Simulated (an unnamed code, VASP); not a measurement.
**Two plane-wave programs on VO2**

File INCAR:

```
ALGO = Normal
EDIFF = 1E-6
ENCUT = 600
GGA = PS
GGA_COMPAT = F
ISIF = 2
ISMEAR = -1
ISPIN = 2
IVDW = 12
LASPH = T
LCHARG = F
LMAXMIX = 4
LORBIT = 11
LREAL = F
LWAVE = F
MAGMOM = 2 2 0 0 0 0
NBANDS = 38
NELM = 200
PREC = Accurate
SIGMA = 0.05
```

File KPOINTS:

```
k-points
0
Gamma
  6 6 9
```

The input POSCAR:

```
VO2
1.0
    4.5665141372      0.0000000000      0.0000000000
    0.0000000000      4.5665141372      0.0000000000
    0.0000000000      0.0000000000      3.0845131470
V O
2 4
Direct
    0.5000000000      0.5000000000      0.5000000000
    0.0000000000      0.0000000000      0.0000000000
    0.2003580000      0.7996420000      0.5000000000
    0.7996420000      0.2003580000      0.5000000000
    0.7003580000      0.7003580000      0.0000000000
    0.2996420000      0.2996420000      0.0000000000
```

input.yaml

```yaml
crystal:
  lattice:
    - [4.5665141372, 0.0, 0.0]
    - [0.0, 4.5665141372, 0.0]
    - [0.0, 0.0, 3.084513147]
  atoms:
    - { symbol: V, position: [0.5, 0.5, 0.5], spin: 2.0 }
    - { symbol: V, position: [0.0, 0.0, 0.0], spin: 2.0 }
    - { symbol: O, position: [0.200358, 0.799642, 0.5] }
    - { symbol: O, position: [0.799642, 0.200358, 0.5] }
    - { symbol: O, position: [0.700358, 0.700358, 0.0] }
    - { symbol: O, position: [0.299642, 0.299642, 0.0] }
hamiltonian:
  xc: pbesol
  pseudopotentials: { kind: paw }
  dispersion: d3bj
magnetization:
  spin_polarized: true
kpoints:
  mp_grid: { grid: [6, 6, 9] }
scf:
  occupations: { method: fermi_dirac, width: 0.05 }
output:
  forces: true
  stress: true
  eigenvalues: true
  write_density: true
  write_potential: true
  elf: true
  volumetric_format: npy
```

Alike in both runs: task single point; functional PBEsol; dispersion D3(BJ); k mesh 6 × 6 × 9; occupations fermi-dirac, width 0.05 eV; collinear spin.

|  | VASP | unnamed code |
| --- | --- | --- |
| version | VASP 6.6.1 | unnamed code |
| potentials or method | VASP PAW PBE potentials, release 64 (V_sv, O) | unnamed-code PAW |
| plane-wave cutoff (eV) | 600 | 420 |
| valence electrons in the cell | 50 | 50 |

```csv
,VASP,unnamed code,unnamed code less VASP
gap on the k mesh at the Fermi level (eV),none,none,-
pressure (GPa),-25.6,-25.9,-0.26
"traceless stress, the component that is largest in VASP (GPa)",-12.00,-12.13,-0.133
rms of the force components (eV/Å),0.139,0.138,-0.0010
net moment per atom (μB),0.33,0.33,0.000
size of the moment on the site where the two differ most (μB),1.09,0.88,-0.220
```

VASP's potentials were made for PBE, not for PBEsol. Site moments also hang on the region over which each program counts them. Atom by atom the forces differ by 0.001 eV/Å (rms over components). A gap of «none» marks a metal or a gap that the smearing closes.

How long it took:

- unnamed code: 11 s of wall time on 2 threads of an Arm Neoverse V1, started by `dft run input.yaml --threads 2 --pin off --max-ram 5120MiB --backend cpu --events-out ev --progress --plain --runs-dir out`.

Each run was timed once on a shared host, so it is rough. A run may also have computed things that aren't shown. The unnamed code was a development build. These times show the scale of the cost.
